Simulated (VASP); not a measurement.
# Ti3H in VASP: further runs

The runs below take Ti3H through single point, with PBE.

All numbers are computed with VASP 6.6.1; they aren't measurements. Logs are shortened: lines on timing, memory, paths and dates and some standing lists are left out, and cuts for length are marked.

## Step 1: The cell of the first run

The cell holds a slab with vacuum, 8 atoms: a = 4.604 Å, b = 4.604 Å, c = 22.497 Å, α = 90.00°, β = 90.00°, γ = 120.00°.

## Step 2: Single point, PBE

Contents of INCAR:

```
SYSTEM = Ti3H
ALGO = Normal
DIPOL = 0.5 0.5 0.336
EDIFF = 1E-7
ENCUT = 520
GGA = PE
IDIPOL = 3
ISIF = 2
ISMEAR = 0
LASPH = .TRUE.
LCHARG = .TRUE.
LDIPOL = .TRUE.
LELF = .TRUE.
LREAL = .FALSE.
LVACPOTAV = .TRUE.
LVHAR = .TRUE.
LWAVE = .FALSE.
NBANDS = 47
NELM = 80
PREC = Accurate
SIGMA = 0.1
```

Contents of KPOINTS:

```
k-points
0
G
  6 6 1
  0 0 0
```

Contents of POSCAR:

```
Ti3H
1.0
    4.6039800811      0.0000000000      0.0000000000
   -2.3019900405      3.9871637087      0.0000000000
    0.0000000000      0.0000000000     22.4969948581
Ti H
6 2
Direct
    0.6666666667      0.3333333333      0.1778015253
    0.3333333333      0.6666666667      0.2195752601
    0.0000000000      0.0000000000      0.2613489950
    0.6666666667      0.3333333333      0.2980583739
    0.3333333333      0.6666666667      0.3304600279
    0.0000000000      0.0000000000      0.3776946615
    0.2863074238      0.7136925762      0.5110458055
    0.3803592429      0.6196407571      0.5110458055
```

Potentials or basis: VASP PAW PBE potentials, release 64 (Ti_sv, H).

Command:

```bash
$ cat potpaw_PBE.64/Ti_sv/POTCAR potpaw_PBE.64/H/POTCAR > POTCAR
$ mpirun -np 1 vasp_std > vasp.out
```

OUTCAR:

```text
SYSTEM = Ti3H
   EDIFF = 1E-7
   ENCUT = 520
   GGA = PE
   ISIF = 2
   ISMEAR = 0
   LASPH = .TRUE.
   LREAL = .FALSE.
   NELM = 80
   PREC = Accurate

 ion  position               nearest neighbor table
   1  0.667  0.333  0.178-   4 2.71   2 2.82   2 2.82   2 2.82
   2  0.333  0.667  0.220-   5 2.49   1 2.82   1 2.82   3 2.82   1 2.82   3 2.82   3 2.82
   3  0.000  0.000  0.261-   6 2.62   4 2.78   4 2.78   4 2.78   2 2.82   2 2.82   2 2.82
   4  0.667  0.333  0.298-   1 2.71   5 2.76   5 2.76   5 2.76   3 2.78   3 2.78   3 2.78
   5  0.333  0.667  0.330-   2 2.49   4 2.76   4 2.76   4 2.76   6 2.86   6 2.86   6 2.86
   6  0.000  0.000  0.378-   3 2.62   5 2.86   5 2.86   5 2.86
   7  0.286  0.714  0.511-   8 0.75
   8  0.380  0.620  0.511-   7 0.75

  LATTYP: Found a hexagonal cell.
 ALAT       =     4.6039800811
 C/A-ratio  =     4.8864231517

  Lattice vectors:

 A1 = (   4.6039800811,   0.0000000000,   0.0000000000)
 A2 = (  -2.3019900405,   3.9871637087,   0.0000000000)
 A3 = (   0.0000000000,   0.0000000000,  22.4969948581)

Analysis of symmetry for initial positions (statically):
=====================================================================
 Subroutine PRICEL returns:
 Original cell was already a primitive cell.

 Routine SETGRP: Setting up the symmetry group for a
 hexagonal supercell.

 Subroutine GETGRP returns: Found  2 space group operations
 (whereof  2 operations were pure point group operations)
 out of a pool of 24 trial point group operations.

The static configuration has the point symmetry C_1h.

Analysis of symmetry for dynamics (positions and initial velocities):
=====================================================================
 Subroutine PRICEL returns:
 Original cell was already a primitive cell.

 Routine SETGRP: Setting up the symmetry group for a
 hexagonal supercell.

 Subroutine GETGRP returns: Found  2 space group operations
 (whereof  2 operations were pure point group operations)
 out of a pool of 24 trial point group operations.

The dynamic configuration has the point symmetry C_1h.

 Subroutine INISYM returns: Found  2 space group operations
 (whereof  2 operations are pure point group operations),
 and found     1 'primitive' translations

----------------------------------------------------------------------------------------

                                     Primitive cell

  volume of cell :     412.9733

  direct lattice vectors                    reciprocal lattice vectors
     4.603980081  0.000000000  0.000000000     0.217203372  0.125402426  0.000000000
    -2.301990040  3.987163709  0.000000000     0.000000000  0.250804851  0.000000000
     0.000000000  0.000000000 22.496994858     0.000000000  0.000000000  0.044450381

  length of vectors
     4.603980081  4.603980081 22.496994858     0.250804851  0.250804851  0.044450381

  position of ions in fractional coordinates (direct lattice)
     0.666666667  0.333333333  0.177801525
     0.333333333  0.666666667  0.219575260
     0.000000000  0.000000000  0.261348995
     0.666666667  0.333333333  0.298058374
     0.333333333  0.666666667  0.330460028
     0.000000000  0.000000000  0.377694662
     0.286307424  0.713692576  0.511045805
     0.380359243  0.619640757  0.511045805

  ion indices of the primitive-cell ions
   primitive index   ion index
                 1           1
                 2           2
                 3           3
                 4           4
                 5           5
                 6           6
                 7           7
                 8           8

----------------------------------------------------------------------------------------

 KPOINTS: k-points

Automatic generation of k-mesh.
 Grid dimensions read from file:
 generate k-points for:    6    6    1

 Generating k-lattice:

  Cartesian coordinates                     Fractional coordinates (reciprocal lattice)
     0.036200562  0.020900404  0.000000000     0.166666667  0.000000000  0.000000000
     0.000000000  0.041800809  0.000000000     0.000000000  0.166666667  0.000000000
     0.000000000  0.000000000  0.044450381     0.000000000  0.000000000  1.000000000

  Length of vectors
     0.041800809  0.041800809  0.044450381

  Shift w.r.t. Gamma in fractional coordinates (k-lattice)
     0.000000000  0.000000000  0.000000000

 Subroutine IBZKPT returns following result:
 ===========================================

 Found     13 irreducible k-points:

 Following reciprocal coordinates:
            Coordinates               Weight
  0.000000  0.000000  0.000000      1.000000
  0.166667  0.000000  0.000000      4.000000
 -0.166667  0.166667  0.000000      2.000000
  0.333333  0.000000  0.000000      4.000000
 -0.333333  0.333333  0.000000      2.000000
  0.500000 -0.000000  0.000000      2.000000
  0.500000  0.500000  0.000000      1.000000
  0.166667  0.166667  0.000000      2.000000
 -0.166667  0.333333  0.000000      4.000000
  0.333333  0.166667  0.000000      4.000000
 -0.166667  0.500000  0.000000      4.000000
  0.500000  0.333333  0.000000      4.000000
  0.333333  0.333333  0.000000      2.000000
   k-points           NKPTS =     13   k-points in BZ     NKDIM =     13   number of bands    NBANDS=     47
   number of dos      NEDOS =    301   number of ions     NIONS =      8
   total plane-waves  NPLWV = 217728
   dimension x,y,z NGX =    36 NGY =   36 NGZ =  168
   dimension x,y,z NGXF=    72 NGYF=   72 NGZF=  336
   ions per type =               6   2
   NGX,Y,Z   is equivalent  to a cutoff of  13.00, 13.00, 12.41 a.u.
   NGXF,Y,Z  is equivalent  to a cutoff of  26.00, 26.00, 24.83 a.u.
 SYSTEM =  Ti3H
   PREC   = accura    normal or accurate (medium, high low for compatibility)
   ISTART =      0    job   : 0-new  1-cont  2-samecut
   ICHARG =      2    charge: 1-file 2-atom 10-const
   ISPIN  =      1    spin polarized calculation?
   LNONCOLLINEAR =      F non collinear calculations
   LSORBIT =      F    spin-orbit coupling
   LASPH  =      T    aspherical Exc in radial PAW
   ENCUT  =  520.0 eV  38.22 Ry    6.18 a.u.   8.56  8.56 41.83*2*pi/ulx,y,z
   NELM   =     80;   NELMIN=  2; NELMDL= -5     # of ELM steps
   EDIFF  = 0.1E-06   stopping-criterion for ELM
   LREAL  =      F    real-space projection
   EDIFFG = 0.1E-05   stopping-criterion for IOM
   NSW    =      0    number of steps for IOM
   IBRION =     -1    ionic relax: 0-MD 1-quasi-New 2-CG
   NFREE  =      0    steps in history (QN), initial steepest desc. (CG)
   ISIF   =      2    stress and relaxation
   ISYM   =      2    0-nonsym 1-usesym 2-fastsym
   POTIM  = 0.5000    time-step for ionic-motion
   TEBEG  =    0.0;   TEEND  =   0.0 temperature during run
   PSTRESS=    0.0 pullay stress
   NELECT =      74.0000    total number of electrons
   NUPDOWN=      -1.0000    fix difference up-down
   EMIN   =  10.00;   EMAX   =-10.00  energy-range for DOS
   EFERMI =   0.00;   METHOD = LEGACY
   ISMEAR =     0;   SIGMA  =   0.10  broadening in eV -4-tet -1-fermi 0-gaus
   EFERMI_NEDOS =   21; number of points for ismear=-14 and -15
   IALGO  =     38    algorithm
   IMIX   =      4    mixing-type and parameters
     AMIX     =   0.40;   BMIX     =  1.00
     AMIX_MAG =   1.60;   BMIX_MAG =  1.00
  volume/ion in A,a.u.               =      51.62       348.36
  Fermi-wavevector in a.u.,A,eV,Ry     =   0.922950  1.744122 11.589936  0.851836
  Thomas-Fermi vector in A             =   2.048533
   LORBIT       =      0    0 simple, 1 ext, 2 COOP (PROOUT), +10 PAW based schemes
   GGA     = PE    functional components
   LHFCALC =     F    Hartree Fock is set to
   AEXX    =    0.0000 exact exchange contribution
   IVDW    =     0    specifies the selected vdW correction
   LEPSILON=     F    determine dielectric tensor
   LRPA    =     F    only Hartree local field effects (RPA)
 non-spin polarized calculation
 Gauss-broadening in eV      SIGMA  =   0.10
  energy-cutoff  :      520.00
  volume of cell :      412.97
 maximum number of plane-waves:     11163
 NGX is ok and might be reduce to    36

 dipolmoment           0.000000      0.000000      0.124836 electrons x Angstroem

 number of electron      73.9999981 magnetization

 dipolmoment           0.000000      0.000000     -0.026054 electrons x Angstroem

 Free energy of the ion-electron system (eV)
  ---------------------------------------------------
  ext. energy  EPLUGINS =         0.00000000
  ---------------------------------------------------
  free energy    TOTEN  =       -48.50038074 eV

  energy without entropy =      -48.43343286  energy(sigma->0) =      -48.46690680

 E-fermi :  -0.2468     XC(G=0):  -4.1753

 val. band max:       -0.2575166269   @ k =   0.3333   0.3333   0.0000
 cond. band min:      -0.2443383278   @ k =   0.3333   0.3333   0.0000
 fundamental gap:      0.0131782991
 Fermi energy:        -0.2468054272

 k-point     1 :       0.0000    0.0000    0.0000
  band No.  band energies     occupation
      1     -57.3112      2.00000
      2     -57.2853      2.00000
      3     -56.7255      2.00000
      4     -56.6077      2.00000
      5     -56.5486      2.00000
      6     -56.4548      2.00000
[... 39 lines left out ...]
     46       1.5595      0.00000
     47       1.6215      0.00000

 k-point     2 :       0.1667    0.0000    0.0000
  band No.  band energies     occupation
      1     -57.3106      2.00000
      2     -57.2848      2.00000
      3     -56.7161      2.00000
      4     -56.6112      2.00000
      5     -56.5531      2.00000
      6     -56.4574      2.00000
[... 39 lines left out ...]
     46       1.4955      0.00000
     47       1.5654      0.00000

 k-point     3 :      -0.1667    0.1667    0.0000
  band No.  band energies     occupation
      1     -57.3106      2.00000
      2     -57.2848      2.00000
      3     -56.7161      2.00000
      4     -56.6112      2.00000
      5     -56.5531      2.00000
      6     -56.4574      2.00000
[... 489 lines left out ...]
     46       1.2939      0.00000
     47       1.4659      0.00000

 k-point    13 :       0.3333    0.3333    0.0000
  band No.  band energies     occupation
      1     -57.3087      2.00000
      2     -57.2832      2.00000
      3     -56.6654      2.00000
      4     -56.6349      2.00000
      5     -56.5758      2.00000
      6     -56.4661      2.00000
[... 39 lines left out ...]
     46       1.0947      0.00000
     47       1.1974      0.00000

------------------------ aborting loop because EDIFF is reached ----------------------------------------

  FORCE on cell =-STRESS in cart. coord.  units (eV):
  Direction    XX          YY          ZZ          XY          YZ          ZX
  --------------------------------------------------------------------------------------
  -------------------------------------------------------------------------------------
  Total       -3.8584999     -3.8688331     -0.7055087     -0.0089488     -0.0217879      0.0377379
  in kB      -14.9694919    -15.0095807     -2.7371016     -0.0347179     -0.0845288      0.1464083
  external PRESSURE =     -10.9053914 kB  Pullay stress =       0.0000000 kB

 VOLUME and BASIS-vectors are now :
 -----------------------------------------------------------------------------
  energy-cutoff  :      520.00
  volume of cell :      412.97
      direct lattice vectors                 reciprocal lattice vectors
     4.603980081  0.000000000  0.000000000     0.217203372  0.125402426  0.000000000
    -2.301990040  3.987163709  0.000000000     0.000000000  0.250804851  0.000000000
     0.000000000  0.000000000 22.496994858     0.000000000  0.000000000  0.044450381

 POSITION                                       TOTAL-FORCE (eV/Angst)
 -----------------------------------------------------------------------------------
      2.30199      1.32905      4.00000         0.000915     -0.000528      0.138080
     -0.00000      2.65811      4.93978        -0.000760      0.000439      0.496197
      0.00000      0.00000      5.87957        -0.000686      0.000396     -0.564025
      2.30199      1.32905      6.70542        -0.000204      0.000118     -0.022588
     -0.00000      2.65811      7.43436         0.000554     -0.000320     -0.014303
      0.00000      0.00000      8.49699        -0.012337      0.007123     -0.102593
     -0.32476      2.84561     11.49699        -0.013226      0.007636      0.035847
      0.32476      2.47061     11.49699         0.025746     -0.014864      0.033385
 -----------------------------------------------------------------------------------
    total drift:                               -0.000002      0.000001      0.000025

  FREE ENERGIE OF THE ION-ELECTRON SYSTEM (eV)
  ---------------------------------------------------
  free  energy   TOTEN  =       -48.5003807394 eV

  energy  without entropy=      -48.4334328645  energy(sigma->0) =      -48.46690680

 vacuum level on the upper side and lower side of the slab         2.935         3.192
```

Wall time 8.3 min (1 thread of Intel Xeon 6975P-C (Granite Rapids), shared host); peak memory 0.56 GiB.

What came out:

| Item | Value |
| --- | --- |
| Free energy | -48.5004 eV |
| Largest force | 0.564 eV/Å |
| Band gap on the k mesh | zero (bands 37 and 38 overlap by 0.25 eV) |

Forces in eV/Å, atoms in the order of the input:
```
Ti   0.001 -0.001  0.138
Ti  -0.001  0.000  0.496
Ti  -0.001  0.000 -0.564
Ti   0.000  0.000 -0.023
Ti   0.001  0.000 -0.014
Ti  -0.012  0.007 -0.103
H   -0.013  0.008  0.036
H    0.026 -0.015  0.033
```

## Step 3: Single point, PBE

Contents of INCAR:

```
  ALGO = Normal
  DIPOL = 0.5 0.5 0.311
  EDIFF = 1E-6
  ENCUT = 520
  GGA = PE
  IDIPOL = 3
  ISIF = 2
  ISMEAR = 0
  LASPH = T
  LCHARG = F
  LDIPOL = T
  LREAL = F
  LWAVE = F
  NBANDS = 47
  NELM = 100
  PREC = Accurate
  SIGMA = 0.1
```

Contents of KPOINTS:

```
k-points
0
Gamma
  6 6 1
```

POSCAR, as its differences from that of step 2:

```diff
@@ -14,3 +14,3 @@
     0.0000000000      0.0000000000      0.3776946615
-    0.2863074238      0.7136925762      0.5110458055
-    0.3803592429      0.6196407571      0.5110458055
+    0.2592832011      0.7407167989      0.4119214551
+    0.4073834656      0.5926165344      0.4119214551
```

Potentials or basis: VASP PAW PBE potentials, release 64 (Ti_sv, H).

Command:

```bash
$ cat potpaw_PBE.64/Ti_sv/POTCAR potpaw_PBE.64/H/POTCAR > POTCAR
$ mpirun -np 1 vasp_std > vasp.out
```

Wall time 7 min (1 thread of Intel Xeon 6975P-C (Granite Rapids), shared host); peak memory 0.56 GiB.

The run converged. Its results:

| Property | Result |
| --- | --- |
| Free energy | -48.9554 eV |
| Largest force | 1.588 eV/Å |
| Band gap on the k mesh | zero (bands 37 and 38 overlap by 0.12 eV) |

Forces on the atoms (eV/Å):
```
Ti  -0.049  0.029  0.044
Ti  -0.010  0.006  0.080
Ti  -0.049  0.028 -0.519
Ti   0.055 -0.032 -0.330
Ti  -0.224  0.129  1.567
Ti   0.341 -0.197  0.213
H   -0.450  0.260 -0.547
H    0.387 -0.223 -0.508
```

Levels at points of the mesh, in eV from the Fermi level:
```tsv
k point	band 34	band 35	band 36	band 37	band 38	band 39	band 40	band 41
(0.00, 0.00, 0.00)	-0.50	-0.49	-0.39	-0.26	-0.06	-0.02	0.08	0.50
(0.50, 0.00, 0.00)	-0.41	-0.39	-0.26	-0.09	-0.04	0.12	0.44	0.54
(0.50, 0.50, 0.00)	-0.43	-0.40	-0.26	-0.07	0.02	0.38	0.41	0.54
```

## Step 4: Single point, PBE

Contents of INCAR:

```
SYSTEM = Ti3H
ALGO     = Normal         ! electronic algorithm
DIPOL    = 0.5 0.5 0.318
EDIFF    = 1E-6           ! SCF threshold, eV
ENCUT    = 520            ! plane-wave cutoff, eV
GGA      = PE             ! functional
IDIPOL   = 3            
ISIF     = 2              ! what is computed and relaxed
ISMEAR   = 0              ! smearing method
LASPH    = .TRUE.         ! aspherical terms in the spheres
LCHARG   = .FALSE.        ! write CHGCAR
LDIPOL   = .TRUE.       
LREAL    = .FALSE.        ! projectors in reciprocal space
LWAVE    = .FALSE.        ! write WAVECAR
NBANDS   = 47             ! bands
NELM     = 60             ! most SCF steps
PREC     = Accurate       ! precision mode
SIGMA    = 0.1            ! smearing width, eV
```

Contents of KPOINTS:

```
k-points
0
G
  6 6 1
  0 0 0
```

POSCAR, as its differences from that of step 3:

```diff
@@ -14,3 +14,3 @@
     0.0000000000      0.0000000000      0.3776946615
-    0.2592832011      0.7407167989      0.4119214551
-    0.4073834656      0.5926165344      0.4119214551
+    0.2592832011      0.7407167989      0.4403696992
+    0.4073834656      0.5926165344      0.4403696992
```

Command:

```bash
$ cat potpaw_PBE.64/Ti_sv/POTCAR potpaw_PBE.64/H/POTCAR > POTCAR
$ mpirun -np 1 vasp_std > vasp.out
```

Wall time 7.1 min (1 thread of Intel Xeon 6975P-C (Granite Rapids), shared host); peak memory 0.56 GiB.

The run converged. Its results:

```
Free energy            : -47.8091 eV
Largest force          : 1.780 eV/Å
Band gap on the k mesh : zero (bands 37 and 38 overlap by 0.23 eV)
```

Forces in eV/Å, atoms in the order of the input:
```
Ti   0.001 -0.001  0.075
Ti  -0.016  0.010  0.214
Ti  -0.022  0.012 -0.420
Ti   0.003 -0.002 -0.209
Ti  -0.056  0.033  1.700
Ti   0.083 -0.048  0.260
H    1.361 -0.786 -0.768
H   -1.353  0.781 -0.852
```

Levels at points of the mesh, in eV from the Fermi level:
```
           k point  band 33  band 34  band 35  band 36  band 37  band 38  band 39  band 40  band 41  band 42
(0.00, 0.00, 0.00)    -0.53    -0.49    -0.48    -0.46    -0.23    -0.16    -0.03     0.00     0.54     0.78
(0.50, 0.00, 0.00)    -0.72    -0.39    -0.33    -0.26    -0.08     0.00     0.24     0.41     0.48     0.69
(0.50, 0.50, 0.00)    -0.69    -0.39    -0.37    -0.26    -0.08     0.02     0.36     0.37     0.41     0.75
```

## Step 5: Summary

| cell | gap on the mesh (eV) | largest force (eV/Å) |
| --- | --- | --- |
| as given, atomic positions A | none | 0.56 |
| as given, atomic positions B | none | 1.59 |
| as given, atomic positions C | none | 1.78 |

Alike in all rows: task single point; level PBE; potentials or basis VASP PAW PBE potentials, release 64 (Ti_sv, H); no spin polarisation; k mesh 6 × 6 × 1; cutoff (eV) 520; smearing gaussian 0.1 eV.

Absolute energies hang on the potentials; compare differences alone.

The gap in the log of VASP goes by the Fermi energy; the results here count the filled bands.